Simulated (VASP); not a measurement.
# CsCdCl3 (Pmmm) in VASP: further runs

Runs on CsCdCl3. Level: LDA. Tasks: single point.

All numbers are computed with VASP 6.6.1; they aren't measurements. Logs are shortened: lines on timing, memory, paths and dates and some standing lists are left out, and cuts for length are marked.

### 1 The cell of the first run

The structure is orthorhombic, space group Pmmm (No. 47). The conventional cell has a = 5.109 Å, b = 5.200 Å, c = 5.291 Å, α = 90.00°, β = 90.00°, γ = 90.00°. Within 4.8 Å of Cs (site symmetry mmm) lie 12 Cl at 3.64 to 3.71 Å and 8 Cd at 4.50 Å. Within 3.4 Å of Cd (site symmetry mmm) lie 6 Cl at 2.55 to 2.65 Å. Within 3.5 Å of Cl (site symmetry mmm) lie 2 Cd at 2.65 Å. Within 3.4 Å of Cl (site symmetry mmm) lie 2 Cd at 2.55 Å. Within 3.4 Å of Cl (site symmetry mmm) lie 2 Cd at 2.60 Å.

### 2 Single point, LDA (strain +0.0175 x Voigt [1, -1, 0, 0, 0, 0])

The input, INCAR:

```
SYSTEM = CsCdCl3
PREC     = Accurate       ! precision mode
ENCUT    = 520            ! plane-wave cutoff, eV
EDIFF    = 1E-6           ! SCF threshold, eV
ISMEAR   = 0              ! smearing method
SIGMA    = 0.05           ! smearing width, eV
LREAL    = .FALSE.        ! projectors in reciprocal space
LASPH    = .TRUE.         ! aspherical terms in the spheres
NELM     = 60             ! most SCF steps
ALGO     = Normal         ! electronic algorithm
ISIF     = 2              ! what is computed and relaxed
LWAVE    = .FALSE.        ! write WAVECAR
LCHARG   = .FALSE.        ! write CHGCAR
GGA      = CA             ! functional
NBANDS   = 29             ! bands
```

The input, KPOINTS:

```
regular mesh
0
G
  6 6 6
  0 0 0
```

The input, POSCAR:

```
CsCdCl3
1.0
    5.2910000000      0.0000000000      0.0000000000
    0.0000000000      5.1090000000      0.0000000000
    0.0000000000      0.0000000000      5.2000000000
Cs Cd Cl
1 1 3
Direct
    0.0000000000      0.0000000000      0.0000000000
    0.5000000000      0.5000000000      0.5000000000
    0.0000000000      0.5000000000      0.5000000000
    0.5000000000      0.0000000000      0.5000000000
    0.5000000000      0.5000000000      0.0000000000
```

Potentials or basis: VASP PAW LDA potentials, release 64 (Cs_sv, Cd, Cl).

Command:

```
$ cat potpaw_LDA.64/Cs_sv/POTCAR potpaw_LDA.64/Cd/POTCAR potpaw_LDA.64/Cl/POTCAR > POTCAR
$ mpirun -np 1 vasp_std > vasp.out
```

OUTCAR:

```text
SYSTEM = CsCdCl3
   PREC = Accurate
   ENCUT = 520
   EDIFF = 1E-6
   ISMEAR = 0
   LREAL = .FALSE.
   LASPH = .TRUE.
   NELM = 60
   ISIF = 2
   GGA = CA

 ion  position               nearest neighbor table
   1  0.000  0.000  0.000-
   2  0.500  0.500  0.500-   4 2.55   4 2.55   5 2.60   5 2.60   3 2.65   3 2.65
   3  0.000  0.500  0.500-   2 2.65   2 2.65
   4  0.500  0.000  0.500-   2 2.55   2 2.55
   5  0.500  0.500  0.000-   2 2.60   2 2.60

  LATTYP: Found a simple orthorhombic cell.
 ALAT       =     5.1090000000
 B/A-ratio  =     1.0178117048
 C/A-ratio  =     1.0356234097

  Lattice vectors:

 A1 = (   0.0000000000,   5.1090000000,   0.0000000000)
 A2 = (   0.0000000000,   0.0000000000,   5.2000000000)
 A3 = (   5.2910000000,   0.0000000000,   0.0000000000)

Analysis of symmetry for initial positions (statically):
=====================================================================
 Subroutine PRICEL returns:
 Original cell was already a primitive cell.

 Routine SETGRP: Setting up the symmetry group for a
 simple orthorhombic supercell.

 Subroutine GETGRP returns: Found  8 space group operations
 (whereof  8 operations were pure point group operations)
 out of a pool of  8 trial point group operations.

The static configuration has the point symmetry D_2h.

Analysis of symmetry for dynamics (positions and initial velocities):
=====================================================================
 Subroutine PRICEL returns:
 Original cell was already a primitive cell.

 Routine SETGRP: Setting up the symmetry group for a
 simple orthorhombic supercell.

 Subroutine GETGRP returns: Found  8 space group operations
 (whereof  8 operations were pure point group operations)
 out of a pool of  8 trial point group operations.

The dynamic configuration has the point symmetry D_2h.

 Subroutine INISYM returns: Found  8 space group operations
 (whereof  8 operations are pure point group operations),
 and found     1 'primitive' translations

----------------------------------------------------------------------------------------

                                     Primitive cell

  volume of cell :     140.5649

  direct lattice vectors                    reciprocal lattice vectors
     5.291000000  0.000000000  0.000000000     0.189000189  0.000000000  0.000000000
     0.000000000  5.109000000  0.000000000     0.000000000  0.195733020  0.000000000
     0.000000000  0.000000000  5.200000000     0.000000000  0.000000000  0.192307692

  length of vectors
     5.291000000  5.109000000  5.200000000     0.189000189  0.195733020  0.192307692

  position of ions in fractional coordinates (direct lattice)
     0.000000000  0.000000000  0.000000000
     0.500000000  0.500000000  0.500000000
     0.000000000  0.500000000  0.500000000
     0.500000000  0.000000000  0.500000000
     0.500000000  0.500000000  0.000000000

  ion indices of the primitive-cell ions
   primitive index   ion index
                 1           1
                 2           2
                 3           3
                 4           4
                 5           5

----------------------------------------------------------------------------------------

 KPOINTS: regular mesh

Automatic generation of k-mesh.
 Grid dimensions read from file:
 generate k-points for:    6    6    6

 Generating k-lattice:

  Cartesian coordinates                     Fractional coordinates (reciprocal lattice)
     0.031500032  0.000000000  0.000000000     0.166666667  0.000000000  0.000000000
     0.000000000  0.032622170  0.000000000     0.000000000  0.166666667  0.000000000
     0.000000000  0.000000000  0.032051282     0.000000000  0.000000000  0.166666667

  Length of vectors
     0.031500032  0.032622170  0.032051282

  Shift w.r.t. Gamma in fractional coordinates (k-lattice)
     0.000000000  0.000000000  0.000000000

 Subroutine IBZKPT returns following result:
 ===========================================

 Found     64 irreducible k-points:

 Following reciprocal coordinates:
            Coordinates               Weight
  0.000000  0.000000  0.000000      1.000000
  0.166667  0.000000  0.000000      2.000000
  0.333333  0.000000  0.000000      2.000000
  0.500000  0.000000  0.000000      1.000000
  0.000000  0.166667  0.000000      2.000000
  0.166667  0.166667  0.000000      4.000000
[... 16 lines left out ...]
  0.333333  0.166667  0.166667      8.000000
  0.500000  0.166667  0.166667      4.000000
 [... further k-points ...]
   k-points           NKPTS =     64   k-points in BZ     NKDIM =     64   number of bands    NBANDS=     29
   number of dos      NEDOS =    301   number of ions     NIONS =      5
   total plane-waves  NPLWV =  64000
   dimension x,y,z NGX =    40 NGY =   40 NGZ =   40
   dimension x,y,z NGXF=    80 NGYF=   80 NGZF=   80
   ions per type =               1   1   3
   NGX,Y,Z   is equivalent  to a cutoff of  12.57, 13.02, 12.79 a.u.
   NGXF,Y,Z  is equivalent  to a cutoff of  25.14, 26.03, 25.58 a.u.
 SYSTEM =  CsCdCl3
   PREC   = accura    normal or accurate (medium, high low for compatibility)
   ISTART =      0    job   : 0-new  1-cont  2-samecut
   ICHARG =      2    charge: 1-file 2-atom 10-const
   ISPIN  =      1    spin polarized calculation?
   LNONCOLLINEAR =      F non collinear calculations
   LSORBIT =      F    spin-orbit coupling
   LASPH  =      T    aspherical Exc in radial PAW
   ENCUT  =  520.0 eV  38.22 Ry    6.18 a.u.   9.84  9.50  9.67*2*pi/ulx,y,z
   NELM   =     60;   NELMIN=  2; NELMDL= -5     # of ELM steps
   EDIFF  = 0.1E-05   stopping-criterion for ELM
   LREAL  =      F    real-space projection
   EDIFFG = 0.1E-04   stopping-criterion for IOM
   NSW    =      0    number of steps for IOM
   IBRION =     -1    ionic relax: 0-MD 1-quasi-New 2-CG
   NFREE  =      0    steps in history (QN), initial steepest desc. (CG)
   ISIF   =      2    stress and relaxation
   ISYM   =      2    0-nonsym 1-usesym 2-fastsym
   POTIM  = 0.5000    time-step for ionic-motion
   TEBEG  =    0.0;   TEEND  =   0.0 temperature during run
   PSTRESS=    0.0 pullay stress
   NELECT =      42.0000    total number of electrons
   NUPDOWN=      -1.0000    fix difference up-down
   EMIN   =  10.00;   EMAX   =-10.00  energy-range for DOS
   EFERMI =   0.00;   METHOD = LEGACY
   ISMEAR =     0;   SIGMA  =   0.05  broadening in eV -4-tet -1-fermi 0-gaus
   EFERMI_NEDOS =   21; number of points for ismear=-14 and -15
   IALGO  =     38    algorithm
   IMIX   =      4    mixing-type and parameters
     AMIX     =   0.40;   BMIX     =  1.00
     AMIX_MAG =   1.60;   BMIX_MAG =  1.00
  volume/ion in A,a.u.               =      28.11       189.72
  Fermi-wavevector in a.u.,A,eV,Ry     =   1.094458  2.068225 16.297567  1.197837
  Thomas-Fermi vector in A             =   2.230763
   LORBIT       =      0    0 simple, 1 ext, 2 COOP (PROOUT), +10 PAW based schemes
   GGA     = CA    functional components
   LHFCALC =     F    Hartree Fock is set to
   AEXX    =    0.0000 exact exchange contribution
   IVDW    =     0    specifies the selected vdW correction
   LEPSILON=     F    determine dielectric tensor
   LRPA    =     F    only Hartree local field effects (RPA)
 non-spin polarized calculation
 Gauss-broadening in eV      SIGMA  =   0.05
  energy-cutoff  :      520.00
  volume of cell :      140.56
 maximum number of plane-waves:      3812
 NGX is ok and might be reduce to    40

 number of electron      42.0000002 magnetization

 Free energy of the ion-electron system (eV)
  ---------------------------------------------------
  ext. energy  EPLUGINS =         0.00000000
  ---------------------------------------------------
  free energy    TOTEN  =       -16.79666635 eV

  energy without entropy =      -16.79666635  energy(sigma->0) =      -16.79666635

 E-fermi :   0.2480     XC(G=0):  -9.1409

 val. band max:       -0.0331822056   @ k =   0.5000   0.5000   0.5000
 cond. band min:       1.4501504752   @ k =   0.0000   0.0000   0.0000
 fundamental gap:      1.4833326808
 Fermi energy:         0.2479744985

 k-point     1 :       0.0000    0.0000    0.0000
  band No.  band energies     occupation
      1     -19.0301      2.00000
      2     -13.6770      2.00000
      3     -13.1444      2.00000
      4     -13.0205      2.00000
      5      -6.6760      2.00000
      6      -6.6669      2.00000
[... 21 lines left out ...]
     28       7.1644      0.00000
     29      10.9407      0.00000

 k-point     2 :       0.1667    0.0000    0.0000
  band No.  band energies     occupation
      1     -19.0279      2.00000
      2     -13.6571      2.00000
      3     -13.1418      2.00000
      4     -13.0255      2.00000
      5      -6.6809      2.00000
      6      -6.6758      2.00000
[... 21 lines left out ...]
     28       7.3640      0.00000
     29      10.4619      0.00000

 k-point     3 :       0.3333    0.0000    0.0000
  band No.  band energies     occupation
      1     -19.0236      2.00000
      2     -13.6175      2.00000
      3     -13.1360      2.00000
      4     -13.0345      2.00000
      5      -6.8996      2.00000
      6      -6.7070      2.00000
[... 21 lines left out ...]
     28       8.0741      0.00000
     29       8.9983      0.00000

 k-point     4 :       0.5000    0.0000    0.0000
  band No.  band energies     occupation
      1     -19.0214      2.00000
      2     -13.5980      2.00000
      3     -13.1326      2.00000
      4     -13.0384      2.00000
      5      -7.0429      2.00000
      6      -6.7194      2.00000
[... 21 lines left out ...]
     28       8.4995      0.00000
     29       8.6288      0.00000

 k-point     5 :       0.0000    0.1667    0.0000
  band No.  band energies     occupation
      1     -19.0272      2.00000
      2     -13.6293      2.00000
      3     -13.1617      2.00000
      4     -13.0214      2.00000
      5      -6.6954      2.00000
      6      -6.6871      2.00000
[... 21 lines left out ...]
     28       7.4487      0.00000
     29      10.5514      0.00000
[... 510 lines left out ...]
     28       7.7426      0.00000
     29       9.9463      0.00000

 k-point    22 :       0.1667    0.1667    0.1667
  band No.  band energies     occupation
      1     -19.0230      2.00000
      2     -13.5753      2.00000
      3     -13.1560      2.00000
      4     -13.0338      2.00000
      5      -6.7111      2.00000
      6      -6.7045      2.00000
[... 21 lines left out ...]
     28       7.8506      0.00000
     29       9.6249      0.00000

 k-point    23 :       0.3333    0.1667    0.1667
  band No.  band energies     occupation
      1     -19.0192      2.00000
      2     -13.5311      2.00000
      3     -13.1480      2.00000
      4     -13.0408      2.00000
      5      -6.9407      2.00000
      6      -6.7277      2.00000
[... 21 lines left out ...]
     28       8.2921      0.00000
     29       8.8933      0.00000

 k-point    24 :       0.5000    0.1667    0.1667
  band No.  band energies     occupation
      1     -19.0173      2.00000
      2     -13.5091      2.00000
      3     -13.1434      2.00000
      4     -13.0440      2.00000
      5      -7.0709      2.00000
      6      -6.7398      2.00000
[... 21 lines left out ...]
     28       8.3384      0.00000
     29       8.9998      0.00000

 [... further k-points ...]

------------------------ aborting loop because EDIFF is reached ----------------------------------------

  FORCE on cell =-STRESS in cart. coord.  units (eV):
  Direction    XX          YY          ZZ          XY          YZ          ZX
  --------------------------------------------------------------------------------------
  -------------------------------------------------------------------------------------
  Total       -2.0595436     -0.7515944     -1.4508447      0.0000000      0.0000000      0.0000000
  in kB      -23.4749438     -8.5667702    -16.5369152      0.0000000      0.0000000      0.0000000
  external PRESSURE =     -16.1928764 kB  Pullay stress =       0.0000000 kB

 VOLUME and BASIS-vectors are now :
 -----------------------------------------------------------------------------
  energy-cutoff  :      520.00
  volume of cell :      140.56
      direct lattice vectors                 reciprocal lattice vectors
     5.291000000  0.000000000  0.000000000     0.189000189  0.000000000  0.000000000
     0.000000000  5.109000000  0.000000000     0.000000000  0.195733020  0.000000000
     0.000000000  0.000000000  5.200000000     0.000000000  0.000000000  0.192307692

 POSITION                                       TOTAL-FORCE (eV/Angst)
 -----------------------------------------------------------------------------------
      0.00000      0.00000      0.00000         0.000000      0.000000      0.000000
      2.64550      2.55450      2.60000         0.000000      0.000000      0.000000
      0.00000      2.55450      2.60000         0.000000      0.000000      0.000000
      2.64550      0.00000      2.60000         0.000000      0.000000      0.000000
      2.64550      2.55450      0.00000         0.000000      0.000000      0.000000
 -----------------------------------------------------------------------------------
    total drift:                                0.000000      0.000000     -0.000000

  FREE ENERGIE OF THE ION-ELECTRON SYSTEM (eV)
  ---------------------------------------------------
  free  energy   TOTEN  =       -16.7966663521 eV

  energy  without entropy=      -16.7966663521  energy(sigma->0) =      -16.79666635
```

It took 1.8 min on 1 thread of Intel Xeon 8481C, shared host; peak memory 0.37 GiB.

Results:

| Quantity | Value |
| --- | --- |
| Free energy | -16.7967 eV |
| Pressure | -1.6 GPa |
| Band gap on the k mesh | 1.48 eV (least direct gap 2.12 eV) |

Caveat: the cell differs from its parent crystal (strain +0.0175 x Voigt [1, -1, 0, 0, 0, 0]); spin-orbit coupling is left out, which moves the levels of the heavy elements. A k mesh can miss the band edges.

[end of part 1 of 2]
